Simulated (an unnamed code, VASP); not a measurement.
## One calculation of Ge, two programs

INCAR

```
SYSTEM = Ge
ALGO = Normal
EDIFF = 1E-6
ENCUT = 520
GGA = CA
ISIF = 2
ISMEAR = 0
LASPH = .True.
LCHARG = .False.
LREAL = .False.
LWAVE = .False.
NBANDS = 36
NELM = 60
PREC = Accurate
SIGMA = 0.1
```

KPOINTS

```
k-points
0
Gamma
  6 6 2
  0 0 0
```

POSCAR

```
Ge
1.0
    1.6329910501     -2.8268586735      0.0000000000
    1.6329910501      2.8268586735      0.0000000000
    0.0000000000      0.0000000000      8.9948860065
Ge
4
Direct
    0.0833017589      0.9166982411      0.7500092796
    0.5833017589      0.4166982411      0.2499907204
    0.9166982411      0.0833017589      0.2499907204
    0.4166982411      0.5833017589      0.7500092796
```

Input for the unnamed code:

```yaml
crystal:
  lattice:
    - [1.6329910501, -2.8268586735, 0.0]
    - [1.6329910501, 2.8268586735, 0.0]
    - [0.0, 0.0, 8.9948860065]
  atoms:
    - { symbol: Ge, position: [0.0833017589, 0.9166982411, 0.7500092796] }
    - { symbol: Ge, position: [0.5833017589, 0.4166982411, 0.2499907204] }
    - { symbol: Ge, position: [0.9166982411, 0.0833017589, 0.2499907204] }
    - { symbol: Ge, position: [0.4166982411, 0.5833017589, 0.7500092796] }
basis:
  ecutwfc: 420
kpoints:
  mp_grid: { grid: [6, 6, 2] }
hamiltonian:
  xc: lda
scf:
  occupations: { method: gaussian, width: 0.1 }
output:
  forces: true
  stress: true
  eigenvalues: true
```

Alike in both runs: task single point; functional LDA; k mesh 6 × 6 × 2; occupations gaussian, width 0.1 eV; no spin polarisation.

|  | VASP | unnamed code |
| --- | --- | --- |
| version | VASP 6.6.1 | unnamed code |
| potentials or method | VASP PAW LDA potentials, release 64 (Ge_d) | scalar-relativistic, plane waves, PAW |
| plane-wave cutoff (eV) | 520 | 420 |
| valence electrons in the cell | 56 | 56 |

|  | VASP | unnamed code | unnamed code less VASP |
| --- | --- | --- | --- |
| gap on the k mesh at the Fermi level (eV) | none | none | - |
| rms of the force components (eV/Å) | 0.023 | 0.023 | -0.0004 |

LDA's correlation is that of Perdew and Zunger in VASP and of Perdew and Wang (1992) in the unnamed code. Atom by atom the forces differ by 0.000 eV/Å (rms over components). A gap of «none» marks a metal or a gap that the smearing closes. The unnamed code's warnings: structure snapped to symmetry.

The k mesh is coarse, so the values compare programs but aren't converged.

Run times:

- unnamed code: 6.3 s of wall time on 1 thread of an Intel Xeon at 2.5 GHz (Skylake/Cascade Lake), started by `dft run input.yaml --threads 1 --pin off --max-ram 2560MiB --backend cpu --events-out ev --progress --plain --runs-dir out`.

Each run was timed once on a host shared with other jobs, which can slow it. A run may also have computed things that aren't shown. The unnamed code was a development build.
